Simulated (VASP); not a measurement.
# B4Pb (P1) in VASP: single point with PBE

Aim: the single point of B4Pb with PBE.

Program: VASP 6.6.1. These are calculated values, not measurements. Logs are shortened: lines on timing, memory, paths and dates and some standing lists are left out, and cuts for length are marked.

### 1 The cell of the first run

The typed cell holds 10 atoms: a = 3.466 Å, b = 6.448 Å, c = 7.026 Å, α = 92.20°, β = 90.46°, γ = 93.51°.

### 2 Single point, PBE

INCAR

```
SYSTEM = B4Pb
ALGO = Normal
EDIFF = 1E-6
ENCUT = 500
GGA = PE
GGA_COMPAT = .False.
ISIF = 2
ISMEAR = 0
LASPH = .True.
LCHARG = .False.
LREAL = .False.
LWAVE = .False.
NBANDS = 37
NELM = 120
PREC = Accurate
SIGMA = 0.1
```

KPOINTS

```
k-points
0
Gamma
  6 4 4
  0 0 0
```

POSCAR

```
B4Pb
1.0
    3.4658584660      0.0000000000      0.0000000000
   -0.3942084320      6.4355051929      0.0000000000
   -0.0558823235     -0.2738978869      7.0203577963
B Pb
8 2
Direct
    0.4940221755      0.9259329863      0.3929219506
    0.5009213896      0.4261972482      0.3931797757
    0.4958731610      0.6764697970      0.3934596833
    0.5006772595      0.1766932944      0.3935184808
    0.4998748719      0.8101753806      0.6059947586
    0.5050925531      0.3103123412      0.6059806445
    0.5007902227      0.5604492746      0.6069034768
    0.5050445671      0.0605326487      0.6069121035
    0.3265412457      0.7697389095      0.0021943169
    0.6711625540      0.2834981196      0.9989348093
```

Potentials or basis: VASP PAW PBE potentials, release 64 (B, Pb_d).

Launch:

```bash
> cat potpaw_PBE.64/B/POTCAR potpaw_PBE.64/Pb_d/POTCAR > POTCAR
> mpirun -np 1 vasp_std > vasp.out
```

OUTCAR:

```text
SYSTEM = B4Pb
   EDIFF = 1E-6
   ENCUT = 500
   GGA = PE
   ISIF = 2
   ISMEAR = 0
   LASPH = .True.
   LREAL = .False.
   NELM = 120
   PREC = Accurate

 ion  position               nearest neighbor table
   1  0.494  0.926  0.393-   3 1.61   4 1.62   5 1.70   8 1.71   9 2.93
   2  0.501  0.426  0.393-   4 1.61   3 1.61   6 1.70   7 1.70  10 2.96
   3  0.496  0.676  0.393-   1 1.61   2 1.61   5 1.69   7 1.70   9 2.90
   4  0.501  0.177  0.394-   2 1.61   1 1.62   6 1.69   8 1.70  10 2.94
   5  0.500  0.810  0.606-   7 1.61   8 1.61   3 1.69   1 1.70   9 2.87
   6  0.505  0.310  0.606-   8 1.61   7 1.61   4 1.69   2 1.70  10 2.83
   7  0.501  0.560  0.607-   5 1.61   6 1.61   3 1.70   2 1.70   9 3.12
   8  0.505  0.061  0.607-   6 1.61   5 1.61   4 1.70   1 1.71  10 3.09
   9  0.327  0.770  0.002-   5 2.87   3 2.90   1 2.93   7 3.12  10 3.42  10 3.45  10 3.76  10 4.13

  10  0.671  0.283  0.999-   6 2.83   4 2.94   2 2.96   8 3.09   9 3.42   9 3.45   9 3.76   9 4.13

  LATTYP: Found a triclinic cell.
 ALAT       =     7.1309719547
 B/A-ratio  =     1.6460211192
 C/A-ratio  =     2.6443784248
 COS(alpha) =     0.0046403087
 COS(beta)  =     0.6483813876
 COS(gamma) =     0.7578244495

  Lattice vectors:

 A1 = (  -3.0716500340,  -6.4355051929,   0.0000000000)
 A2 = (  -6.5933908235,  -6.7094030798,   7.0203577963)
 A3 = (  -2.5656769550, -12.3232146120, -14.0407155926)

Analysis of symmetry for initial positions (statically):
=====================================================================
 Subroutine PRICEL returns:
 Original cell was already a primitive cell.

 Routine SETGRP: Setting up the symmetry group for a
 triclinic supercell.

 Subroutine GETGRP returns: Found  1 space group operations
 (whereof  1 operations were pure point group operations)
 out of a pool of  2 trial point group operations.

The static configuration has the point symmetry C_1 .

Analysis of symmetry for dynamics (positions and initial velocities):
=====================================================================
 Subroutine PRICEL returns:
 Original cell was already a primitive cell.

 Routine SETGRP: Setting up the symmetry group for a
 triclinic supercell.

 Subroutine GETGRP returns: Found  1 space group operations
 (whereof  1 operations were pure point group operations)
 out of a pool of  2 trial point group operations.

The dynamic configuration has the point symmetry C_1 .

 Subroutine INISYM returns: Found  1 space group operations
 (whereof  1 operations are pure point group operations),
 and found     1 'primitive' translations

----------------------------------------------------------------------------------------

                                     Primitive cell

  volume of cell :     156.5859

  direct lattice vectors                    reciprocal lattice vectors
     3.465858466  0.000000000  0.000000000     0.288528805  0.017673902  0.002986244
    -0.394208432  6.435505193  0.000000000     0.000000000  0.155387956  0.006062431
    -0.055882323 -0.273897887  7.020357796     0.000000000  0.000000000  0.142442882

  length of vectors
     3.465858466  6.447567555  7.025921041     0.289085032  0.155506174  0.142442882

  position of ions in fractional coordinates (direct lattice)
     0.494022175  0.925932986  0.392921951
     0.500921390  0.426197248  0.393179776
     0.495873161  0.676469797  0.393459683
     0.500677260  0.176693294  0.393518481
     0.499874872  0.810175381  0.605994759
     0.505092553  0.310312341  0.605980645
     0.500790223  0.560449275  0.606903477
     0.505044567  0.060532649  0.606912104
     0.326541246  0.769738909  0.002194317
     0.671162554  0.283498120  0.998934809

  ion indices of the primitive-cell ions
   primitive index   ion index
                 1           1
                 2           2
                 3           3
                 4           4
                 5           5
                 6           6
                 7           7
                 8           8
                 9           9
                10          10

----------------------------------------------------------------------------------------

 KPOINTS: k-points

Automatic generation of k-mesh.
 Grid dimensions read from file:
 generate k-points for:    6    4    4

 Generating k-lattice:

  Cartesian coordinates                     Fractional coordinates (reciprocal lattice)
     0.048088134  0.002945650  0.000497707     0.166666667  0.000000000  0.000000000
     0.000000000  0.038846989  0.001515608     0.000000000  0.250000000  0.000000000
     0.000000000  0.000000000  0.035610721     0.000000000  0.000000000  0.250000000

  Length of vectors
     0.048180839  0.038876543  0.035610721

  Shift w.r.t. Gamma in fractional coordinates (k-lattice)
     0.000000000  0.000000000  0.000000000

 Subroutine IBZKPT returns following result:
 ===========================================

 Found     52 irreducible k-points:

 Following reciprocal coordinates:
            Coordinates               Weight
  0.000000  0.000000  0.000000      1.000000
  0.166667 -0.000000  0.000000      2.000000
  0.333333 -0.000000  0.000000      2.000000
  0.500000 -0.000000  0.000000      1.000000
  0.000000  0.250000  0.000000      2.000000
  0.166667  0.250000 -0.000000      2.000000
[... 16 lines left out ...]
  0.333333  0.250000  0.250000      2.000000
  0.500000  0.250000  0.250000      2.000000
 [... further k-points ...]
   k-points           NKPTS =     52   k-points in BZ     NKDIM =     52   number of bands    NBANDS=     37
   number of dos      NEDOS =    301   number of ions     NIONS =     10
   total plane-waves  NPLWV =  72576
   dimension x,y,z NGX =    28 NGY =   48 NGZ =   54
   dimension x,y,z NGXF=    56 NGYF=   96 NGZF=  108
   ions per type =               8   2
   NGX,Y,Z   is equivalent  to a cutoff of  13.43, 12.38, 12.78 a.u.
   NGXF,Y,Z  is equivalent  to a cutoff of  26.86, 24.75, 25.55 a.u.
 SYSTEM =  B4Pb
   PREC   = accura    normal or accurate (medium, high low for compatibility)
   ISTART =      0    job   : 0-new  1-cont  2-samecut
   ICHARG =      2    charge: 1-file 2-atom 10-const
   ISPIN  =      1    spin polarized calculation?
   LNONCOLLINEAR =      F non collinear calculations
   LSORBIT =      F    spin-orbit coupling
   LASPH  =      T    aspherical Exc in radial PAW
   ENCUT  =  500.0 eV  36.75 Ry    6.06 a.u.   6.32 11.76 12.81*2*pi/ulx,y,z
   NELM   =    120;   NELMIN=  2; NELMDL= -5     # of ELM steps
   EDIFF  = 0.1E-05   stopping-criterion for ELM
   LREAL  =      F    real-space projection
   EDIFFG = 0.1E-04   stopping-criterion for IOM
   NSW    =      0    number of steps for IOM
   IBRION =     -1    ionic relax: 0-MD 1-quasi-New 2-CG
   NFREE  =      0    steps in history (QN), initial steepest desc. (CG)
   ISIF   =      2    stress and relaxation
   ISYM   =      2    0-nonsym 1-usesym 2-fastsym
   POTIM  = 0.5000    time-step for ionic-motion
   TEBEG  =    0.0;   TEEND  =   0.0 temperature during run
   PSTRESS=    0.0 pullay stress
   NELECT =      52.0000    total number of electrons
   NUPDOWN=      -1.0000    fix difference up-down
   EMIN   =  10.00;   EMAX   =-10.00  energy-range for DOS
   EFERMI =   0.00;   METHOD = LEGACY
   ISMEAR =     0;   SIGMA  =   0.10  broadening in eV -4-tet -1-fermi 0-gaus
   EFERMI_NEDOS =   21; number of points for ismear=-14 and -15
   IALGO  =     38    algorithm
   IMIX   =      4    mixing-type and parameters
     AMIX     =   0.40;   BMIX     =  1.00
     AMIX_MAG =   1.60;   BMIX_MAG =  1.00
  volume/ion in A,a.u.               =      15.66       105.67
  Fermi-wavevector in a.u.,A,eV,Ry     =   1.133683  2.142351 17.486719  1.285238
  Thomas-Fermi vector in A             =   2.270386
   LORBIT       =      0    0 simple, 1 ext, 2 COOP (PROOUT), +10 PAW based schemes
   GGA     = PE    functional components
   LHFCALC =     F    Hartree Fock is set to
   AEXX    =    0.0000 exact exchange contribution
   IVDW    =     0    specifies the selected vdW correction
   LEPSILON=     F    determine dielectric tensor
   LRPA    =     F    only Hartree local field effects (RPA)
 non-spin polarized calculation
 Gauss-broadening in eV      SIGMA  =   0.10
  energy-cutoff  :      500.00
  volume of cell :      156.59
 maximum number of plane-waves:      3997
 NGX is ok and might be reduce to    28

 number of electron      52.0000004 magnetization

 Free energy of the ion-electron system (eV)
  ---------------------------------------------------
  ext. energy  EPLUGINS =         0.00000000
  ---------------------------------------------------
  free energy    TOTEN  =       -55.84353457 eV

  energy without entropy =      -55.83758392  energy(sigma->0) =      -55.84055925

 E-fermi :   4.2374     XC(G=0):  -9.5052

 val. band max:        4.1760380948   @ k =  -0.3333   0.2500   0.5000
 cond. band min:       4.2401069193   @ k =   0.0000   0.0000   0.2500
 fundamental gap:      0.0640688245
 Fermi energy:         4.2373906728

 k-point     1 :       0.0000    0.0000    0.0000
  band No.  band energies     occupation
      1     -13.0658      2.00000
      2     -13.0577      2.00000
      3     -13.0362      2.00000
      4     -13.0041      2.00000
      5     -12.9023      2.00000
      6     -12.8925      2.00000
[... 29 lines left out ...]
     36      10.0386      0.00000
     37      10.3152      0.00000

 k-point     2 :       0.1667   -0.0000    0.0000
  band No.  band energies     occupation
      1     -13.0581      2.00000
      2     -12.9975      2.00000
      3     -12.9910      2.00000
      4     -12.9721      2.00000
      5     -12.9223      2.00000
      6     -12.8976      2.00000
[... 29 lines left out ...]
     36      10.4112      0.00000
     37      10.5533      0.00000

 k-point     3 :       0.3333   -0.0000    0.0000
  band No.  band energies     occupation
      1     -13.0395      2.00000
      2     -12.9831      2.00000
      3     -12.9568      2.00000
      4     -12.9392      2.00000
      5     -12.9324      2.00000
      6     -12.9076      2.00000
[... 29 lines left out ...]
     36      10.6199      0.00000
     37      10.7674      0.00000

 k-point     4 :       0.5000   -0.0000    0.0000
  band No.  band energies     occupation
      1     -13.0303      2.00000
      2     -12.9760      2.00000
      3     -12.9686      2.00000
      4     -12.9616      2.00000
      5     -12.9558      2.00000
      6     -12.9393      2.00000
[... 29 lines left out ...]
     36      10.9190      0.00000
     37      11.1476      0.00000
[... 683 lines left out ...]
      1     -13.0395      2.00000
      2     -12.9953      2.00000
      3     -12.9820      2.00000
      4     -12.9805      2.00000
      5     -12.9366      2.00000
      6     -12.9172      2.00000
[... 29 lines left out ...]
     36       9.9688      0.00000
     37      10.4852      0.00000

 k-point    23 :       0.3333    0.2500    0.2500
  band No.  band energies     occupation
      1     -13.0477      2.00000
      2     -12.9745      2.00000
      3     -12.9713      2.00000
      4     -12.9437      2.00000
      5     -12.9323      2.00000
      6     -12.9284      2.00000
[... 29 lines left out ...]
     36       9.4340      0.00000
     37       9.9711      0.00000

 k-point    24 :       0.5000    0.2500    0.2500
  band No.  band energies     occupation
      1     -13.0603      2.00000
      2     -13.0001      2.00000
      3     -12.9818      2.00000
      4     -12.9650      2.00000
      5     -12.9425      2.00000
      6     -12.9155      2.00000
[... 29 lines left out ...]
     36       9.1314      0.00000
     37      10.1335      0.00000

 [... further k-points ...]

------------------------ aborting loop because EDIFF is reached ----------------------------------------

  FORCE on cell =-STRESS in cart. coord.  units (eV):
  Direction    XX          YY          ZZ          XY          YZ          ZX
  --------------------------------------------------------------------------------------
  -------------------------------------------------------------------------------------
  Total       -0.1077875      0.0250365      0.0856062     -0.0675244      0.0109967      0.0020404
  in kB       -1.1028753      0.2561717      0.8759170     -0.6909055      0.1125175      0.0208773
  external PRESSURE =       0.0097378 kB  Pullay stress =       0.0000000 kB

 VOLUME and BASIS-vectors are now :
 -----------------------------------------------------------------------------
  energy-cutoff  :      500.00
  volume of cell :      156.59
      direct lattice vectors                 reciprocal lattice vectors
     3.465858466  0.000000000  0.000000000     0.288528805  0.017673902  0.002986244
    -0.394208432  6.435505193  0.000000000     0.000000000  0.155387956  0.006062431
    -0.055882323 -0.273897887  7.020357796     0.000000000  0.000000000  0.142442882

 POSITION                                       TOTAL-FORCE (eV/Angst)
 -----------------------------------------------------------------------------------
      1.32524      5.85123      2.75845         0.006868      0.001729     -0.010007
      1.54614      2.63510      2.76026         0.001384     -0.009200     -0.016492
      1.42997      4.24566      2.76223        -0.005351     -0.001420     -0.011697
      1.64363      1.02933      2.76264         0.001105      0.000067     -0.021580
      1.37925      5.04791      4.25430        -0.007019      0.002908      0.016253
      1.59439      1.83104      4.25420         0.009186      0.004865      0.022131
      1.48082      3.44054      4.26068         0.000288      0.003331      0.014096
      1.69263      0.22333      4.26074        -0.007293     -0.005065      0.011034
      0.82819      4.95306      0.01540         0.013068      0.005886     -0.001682
      2.15857      1.55085      7.01288        -0.012236     -0.003101     -0.002056
 -----------------------------------------------------------------------------------
    total drift:                                0.000123     -0.000241     -0.000016

  FREE ENERGIE OF THE ION-ELECTRON SYSTEM (eV)
  ---------------------------------------------------
  free  energy   TOTEN  =       -55.8435345726 eV

  energy  without entropy=      -55.8375839194  energy(sigma->0) =      -55.84055925
```

It took 4.8 min on 1 thread of Intel Xeon 8481C, shared host; peak memory 0.39 GiB.

What came out:

* Free energy: -55.8435 eV
* Pressure: 0.0 GPa
* Largest force: 0.024 eV/Å
* Band gap on the k mesh: zero (bands 26 and 27 overlap by 2.79 eV)

Forces in eV/Å, atoms in the order of the input:
```
B    0.007  0.002 -0.010
B    0.001 -0.009 -0.016
B   -0.005 -0.001 -0.012
B    0.001  0.000 -0.022
B   -0.007  0.003  0.016
B    0.009  0.005  0.022
B    0.000  0.003  0.014
B   -0.007 -0.005  0.011
Pb   0.013  0.006 -0.002
Pb  -0.012 -0.003 -0.002
```

Caveat: spin-orbit coupling is left out, which moves the levels of the heavy elements.

The gap in the log of VASP goes by the Fermi energy; the results here count the filled bands.